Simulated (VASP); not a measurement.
Here is a VASP 6.6.1 calculation.

The input POSCAR:

```
RuBrF
1.0
    3.5455365902      0.0000000000      0.0000000000
   -1.7727682951      3.0705247572      0.0000000000
    0.0000000000      0.0000000000     29.3088474904
Ru F Br
1 1 1
Direct
    0.0000000000      0.0000000000      0.3100824684
    0.3333333333      0.6666666667      0.3436555290
    0.6666666667      0.3333333333      0.2674855345
```

The input INCAR.step1:

```
SYSTEM = RuBrF
  PREC = Accurate
  ENCUT = 520
  EDIFF = 1E-5
  ISMEAR = 0
  SIGMA = 0.01
  LREAL = .False.
  LASPH = .True.
  NELM = 100
  ALGO = Normal
  ISIF = 2
  LWAVE = .True.
  LDIPOL = .True.
  IDIPOL = 3
  DIPOL = 0.5 0.5 0.307
  NBANDS = 21
  GGA = PE
```

File INCAR.step2:

```
SYSTEM = RuBrF
  PREC = Accurate
  ENCUT = 520
  EDIFF = 1E-7
  ISMEAR = 0
  SIGMA = 0.01
  LREAL = .False.
  LASPH = .True.
  NELM = 100
  ALGO = Normal
  ISIF = 2
  LWAVE = .False.
  LCHARG = .True.
  LDIPOL = .True.
  IDIPOL = 3
  DIPOL = 0.5 0.5 0.307
  METAGGA = R2SCAN
  LHFCALC = .True.
  AEXX = 0.25
  LMIXTAU = .True.
  PRECFOCK = Normal
  LELF = .True.
  LVHAR = .True.
  LVACPOTAV = .True.
  NBANDS = 21
  ISTART = 1
```

KPOINTS

```
regular mesh
0
Gamma
  6 6 1
  0 0 0
```

Potentials or basis: VASP PAW PBE potentials, release 64 (Ru_pv, F, Br).

The run is started by

```bash
$ cat potpaw_PBE.64/Ru_pv/POTCAR potpaw_PBE.64/F/POTCAR potpaw_PBE.64/Br/POTCAR > POTCAR
$ cp INCAR.step1 INCAR
$ mpirun -np 1 vasp_std > vasp.out
$ cp INCAR.step2 INCAR
$ mpirun -np 1 vasp_std > vasp.out
```

(1) Estimate the band gap on the k mesh.

(2) Estimate the largest force.

## Answers

(1) 3.96 eV (least direct gap 4.11 eV).

(2) 0.820 eV/Å.

Caveat: the PAW data sets were made with another functional, which shifts forces and pressure a little.

Time and hardware: the r2SCAN0 single point behind this (3 atoms in its input) took 92 min on one MPI rank of AMD EPYC 7R43 (Zen 3). The host was shared with other jobs.
